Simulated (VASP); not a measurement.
Here is a VASP 6.6.1 calculation.

File INCAR:

```
SYSTEM = BN
  PREC = Accurate
  ENCUT = 520
  EDIFF = 1E-6
  ISMEAR = 0
  SIGMA = 0.02
  LREAL = .False.
  LASPH = .True.
  NELM = 120
  ALGO = Normal
  ISIF = 2
  LWAVE = .False.
  LCHARG = .False.
  LDIPOL = .True.
  IDIPOL = 3
  DIPOL = 0.5 0.5 0.500
  GGA = PE
  IVDW = 12
  NBANDS = 11
  GGA_COMPAT = .False.
  NELMDL = -8
```

KPOINTS

```
regular mesh
0
Gamma
  12 12 1
  0 0 0
```

The input POSCAR:

```
BN
1.0
    2.5088397685      0.0000000000      0.0000000000
   -1.2544198843      2.1727189736      0.0000000000
    0.0000000000      0.0000000000     28.0000000000
B N
1 1
Direct
    0.3333333333      0.6666666667      0.5000000000
    0.6666666667      0.3333333333      0.5000000000
```

Potentials or basis: VASP PAW PBE potentials, release 64 (B, N).

The run is started by

```bash
$ cat potpaw_PBE.64/B/POTCAR potpaw_PBE.64/N/POTCAR > POTCAR
$ mpirun -np 1 vasp_std > vasp.out
```

Task: What does it give for the band gap on the k mesh?

Result: 4.67 eV, direct.

Task: What does it give for the dispersion energy per atom?

Result: -0.077 eV.

The PBE+D3(BJ) single point behind this (2 atoms in its input) took 85 s (wall time) on one MPI rank of Intel Xeon Platinum 8259CL (Skylake/Cascade Lake). The host was shared, so the time is rough.
